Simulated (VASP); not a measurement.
A run of VASP 6.6.1 is set up as follows.

The input INCAR:

```
SYSTEM = Ga15Sb16
PREC     = Accurate       ! precision mode
ENCUT    = 400            ! plane-wave cutoff, eV
EDIFF    = 1E-6           ! SCF threshold, eV
ISMEAR   = -1             ! smearing method
SIGMA    = 0.01           ! smearing width, eV
LREAL    = Auto         
LASPH    = .TRUE.         ! aspherical terms in the spheres
NELM     = 200            ! most SCF steps
ALGO     = Normal         ! electronic algorithm
ISIF     = 2              ! what is computed and relaxed
LWAVE    = .FALSE.        ! write WAVECAR
LCHARG   = .FALSE.        ! write CHGCAR
ISPIN    = 2              ! spin polarisation
MAGMOM   = 0 0 0.06 0.05 0 0 0.03 0.01 0 0.01 0.02 0.04 0 0.03 0 0.03 0.01 0.01 0.06 0 0.01 0.01 0.02 0.01 0.02 0 0.02 0 0 0.01 0.05 ! initial moments
LORBIT   = 11             ! projections on sites
NUPDOWN  = 1.0            ! fixed moment
GGA      = PE             ! functional
NBANDS   = 162            ! bands
NELECT   = 277.0        
GGA_COMPAT= .FALSE.
```

Contents of KPOINTS:

```
Automatic mesh
0
G
  1 1 1
  0 0 0
```

Contents of POSCAR:

```
Ga15Sb16
1.0
   -6.1326088200      6.1326088200     -6.1326088200
    6.1326088200      6.1326088200      6.1326088200
    6.1326088200     -6.1326088200     -6.1326088200
Ga Sb
15 16
Direct
    0.0439974256      0.0469938665      0.0910899450
    0.1592663137      0.4248483111      0.8966002335
   -0.1261507986      0.4358543939      0.4508505403
    0.0477092227      0.6118023520      0.1126284947
    0.3094097562     -0.0781214837      0.7959324723
    0.2347356634      0.0693816469      0.5291150300
    0.3344131446      0.9413459540      0.0585867305
    0.5391279791      0.0546358833      0.4227017532
    0.3411933749      0.2696459286      0.1302156266
    0.7034083906      0.6898450764      0.1587322017
    0.4256606897      0.6705046940      0.5309997092
    1.0662842180      0.1860714638      0.3858618036
    0.6839550872      0.2030225694     -0.0636637704
    0.6431134964      0.4738079805      0.6791141621
    0.7797361026      0.8516455481      0.5781108178
    0.0033086245     -0.2310801229      0.3388457606
   -0.0014554165      0.3156669628      0.0525173722
   -0.1372832549      0.3548618645      0.6778605357
   -0.0113029384      0.7435179112      0.6105406541
   -0.0070214001     -0.2458583360     -0.0616327425
    0.2848039148      0.2115814066      0.8245546306
    0.1060921248      0.4584843225      0.3882671421
    0.3538604147      0.7386219524      0.1715804857
    0.4674089909     -0.0339905913      0.6348279524
    0.3571593370      0.2011752317      0.3791434556
    0.5296078872      0.6094473184      0.2962152085
    0.7372405664      0.9561798530      0.1328584659
    0.8583583520      0.0784604911      0.4883527693
    0.6166860811      0.1995187588      0.1680219675
    0.6006884033      0.4159847913     -0.0893479457
    0.7021980574      0.7855536104      0.7985580271
```

Potentials or basis: VASP PAW PBE potentials, release 64 (Ga_d, Sb).

Run with:

```sh
$ cat potpaw_PBE.64/Ga_d/POTCAR potpaw_PBE.64/Sb/POTCAR > POTCAR
$ mpirun -np 1 vasp_gam > vasp.out
```

(1) Predict the largest force.

Results:

(1) 0.057 eV/Å.

Caveat: the k points lie up to 0.72 Å⁻¹ apart; the cell carries a net charge on a neutralising background, which shifts energy and pressure; the total moment is fixed, so each spin has its own Fermi level and the state may be an excited one.

Timing: the PBE single point behind this (31 atoms in its input) took 8.5 min of wall time on one MPI rank of virtual AMD Turin. The host was shared with other jobs.
